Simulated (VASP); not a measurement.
Here is a VASP 6.6.1 calculation.

INCAR

```
  ALGO = Normal
  DIPOL = 0.5 0.5 0.299
  EDIFF = 1E-6
  ENCUT = 520
  GGA = PE
  IDIPOL = 3
  ISIF = 2
  ISMEAR = 0
  IVDW = 12
  LASPH = T
  LCHARG = F
  LDIPOL = T
  LREAL = F
  LWAVE = F
  NBANDS = 108
  NELM = 80
  PREC = Accurate
  SIGMA = 0.1
```

File KPOINTS:

```
k-points
0
Gamma
  5 5 1
```

POSCAR

```
Rh6N
1.0
    5.3650160441      0.0000000000      0.0000000000
    0.0000000000      5.3650160441      0.0000000000
    0.0000000000      0.0000000000     22.4874012803
Rh N
12 2
Direct
    0.2500000000      0.2500000000      0.1778773790
    0.2500000000      0.7500000000      0.1778773790
    0.7500000000      0.2500000000      0.1778773790
    0.7500000000      0.7500000000      0.1778773790
    0.0000000000      0.0000000000      0.2598726471
    0.0000000000      0.5000000000      0.2598726471
    0.5000000000      0.0000000000      0.2598726471
    0.5000000000      0.5000000000      0.2598726471
    0.2500000000      0.2500000000      0.3418536977
    0.2500000000      0.7500000000      0.3418536977
    0.7500000000      0.2500000000      0.3418536977
    0.7500000000      0.7500000000      0.3418536977
    0.2500000000      0.4166666667      0.5063902733
    0.2500000000      0.4166666667      0.5553065525
```

Potentials or basis: VASP PAW PBE potentials, release 64 (Rh_pv, N).

The run is started by

```bash
$ cat potpaw_PBE.64/Rh_pv/POTCAR potpaw_PBE.64/N/POTCAR > POTCAR
$ mpirun -np 1 vasp_std > vasp.out
```

Q: Estimate the dispersion energy per atom.

A: -0.352 eV.

Q: What does it give for the band gap on the k mesh?

A: Zero (bands 95 and 96 overlap by 0.70 eV).

Forces in eV/Å, atoms in the order of the input:
```
Rh   0.000  0.001  0.018
Rh   0.000  0.000  0.016
Rh   0.000 -0.002  0.016
Rh   0.000  0.003  0.019
Rh   0.004  0.001 -0.003
Rh  -0.003  0.001 -0.004
Rh  -0.004  0.001 -0.003
Rh   0.003  0.001 -0.004
Rh   0.000 -0.008  0.020
Rh   0.000  0.010 -0.009
Rh   0.000  0.002 -0.011
Rh   0.000 -0.003 -0.001
N    0.000 -0.005 -2.163
N    0.000  0.002  2.108
```

Caveat: the standard files for N, O and F lose accuracy on very short bonds.

Cost: the PBE+D3(BJ) single point behind this (14 atoms in its input) needed 55 min of wall time on one MPI rank of Intel Xeon 8259CL. The host was shared, so the time is rough.
